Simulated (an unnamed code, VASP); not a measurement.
## Ca2Sc in VASP and in the unnamed code

```xyz
3
Lattice="0.0000 4.0292 4.0292 4.0292 0.0000 4.0292 4.0292 4.0292 0.0000" Properties=species:S:1:pos:R:3 pbc="T T T"
Ca    2.0146    2.0146    2.0146
Ca    6.0437    6.0437    6.0437
Sc    0.0000    0.0000    0.0000
```

Alike in both runs: functional PBE; k mesh 10 × 10 × 10; occupations gaussian, width 0.1 eV; no spin polarisation.

The unnamed code relaxed the structure, and its values are those at the end. VASP's run is a single point on that final structure, the one shown.

```csv
,VASP,unnamed code
version,VASP 6.6.1,unnamed code
potentials or method,"VASP PAW PBE potentials, release 64 (Ca_sv, Sc_sv)","scalar-relativistic, plane waves, PAW"
plane-wave cutoff (eV),520,420
valence electrons in the cell,31,31
```

```tsv
	VASP	unnamed code	unnamed code less VASP
gap on the k mesh at the Fermi level (eV)	none	none	-
pressure (GPa)	0.0	0.0	-0.02
```

A gap of «none» marks a metal or a gap that the smearing closes.

Time and hardware:

- unnamed code: 31 s of wall time on 1 thread of an Arm Neoverse V1, started by `dft run input.yaml --threads 1 --pin off --max-ram 2560MiB --backend cpu --events-out ev --progress --plain --runs-dir out`.

Each time is that of a single run on a host shared with other jobs, which can slow it. The unnamed code's time covers its whole relaxation, of 4 steps. The unnamed code was a development build. These times show the scale of the cost.
